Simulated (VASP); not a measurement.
## ZnSe: single point with r2SCAN

Crystal: ZnSe.

```xyz
2
Lattice="0.0000 2.7203 2.7203 2.7203 0.0000 2.7203 2.7203 2.7203 0.0000" Properties=species:S:1:pos:R:3 pbc="T T T"
Zn    0.0000    0.0000    0.0000
Se    2.7203    2.7203    2.7203
```

```yaml
Program: VASP 6.6.1
Task: single point
Functional: r2SCAN
Potentials_or_basis: VASP PAW PBE potentials, release 64 (Zn, Se)
Cutoff: 550 eV
k_mesh: 8 × 8 × 8
Occupations: tetrahedron
Spin: no spin polarisation
Dipole_correction: no
Further_INCAR_settings: ALGO = Normal; EDIFF = 1e-06; NBANDS = 16
```

```json
{
  "Pressure": "-4.7 GPa",
  "Band gap on the k mesh": "zero (bands 9 and 10 overlap by 0.62 eV)"
}
```

Levels at points of the mesh, in eV from the Fermi level:
```csv
k point,band 5,band 6,band 7,band 8,band 9,band 10,band 11,band 12,band 13,band 14
"(0.00, 0.00, 0.00)",-6.66,-6.66,-0.36,-0.36,-0.36,1.17,9.18,9.18,9.18,10.44
"(0.50, 0.00, 0.00)",-6.57,-6.57,-5.50,-0.07,-0.07,3.95,5.55,5.55,6.56,13.10
"(0.50, 0.50, 0.00)",-6.54,-6.27,-4.71,-2.23,-2.23,-0.56,5.60,11.79,11.79,12.16
```

Run time: 3.3 min on 1 thread of Intel Xeon 8259CL, on a shared host, peak memory 0.18 GiB.

Caveat: the cell stands under tension; semilocal functionals underestimate gaps, and a narrow one can read as zero; the PAW data sets were made with another functional, which shifts forces and pressure a little; tetrahedron occupations give inexact forces and stress in metals.
